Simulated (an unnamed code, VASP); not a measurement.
Two plane-wave programs on Rb2Cd6Pb

```
Rb Pb Cd
1.0
     0.00000    5.01700    5.01700
     5.01700    0.00000    5.01700
     5.01700    5.01700    0.00000
Rb Pb Cd
2 1 6
Direct
  0.25000 0.25000 0.25000
  0.75000 0.75000 0.75000
  0.00000 0.00000 0.00000
  0.76000 0.24000 0.24000
  0.24000 0.76000 0.24000
  0.24000 0.76000 0.76000
  0.76000 0.24000 0.76000
  0.24000 0.24000 0.76000
  0.76000 0.76000 0.24000
```

Alike in both runs: task single point; functional PBE; k mesh 3 × 3 × 3; occupations methfessel-paxton of order 1, width 0.1256 eV; no spin polarisation.

|  | VASP | unnamed code |
| --- | --- | --- |
| version | VASP 6.6.1 | unnamed code |
| potentials or method | VASP PAW PBE potentials, release 64 (Rb_sv, Pb_d, Cd) | PAW plane waves |
| plane-wave cutoff (eV) | 500 | 420 |
| valence electrons in the cell | 104 | 152 |

The unnamed code gave:

```
gap on the k mesh at the Fermi level (eV) : none
pressure (GPa)                            : 18.1
rms of the force components (eV/Å)        : 2.860
```

Which values does VASP return?

gap on the k mesh at the Fermi level (eV): none; pressure (GPa): 18.6; rms of the force components (eV/Å): 2.925.

Atom by atom the forces differ by 0.065 eV/Å (rms over components). A gap of «none» marks a metal or a gap that the smearing closes. VASP's potentials hold 104 valence electrons a cell and the unnamed code's 152, so a difference there can come from the potentials and not from the codes.

The k mesh is coarse, so the values compare programs but aren't converged. Neither program's run includes spin-orbit coupling.
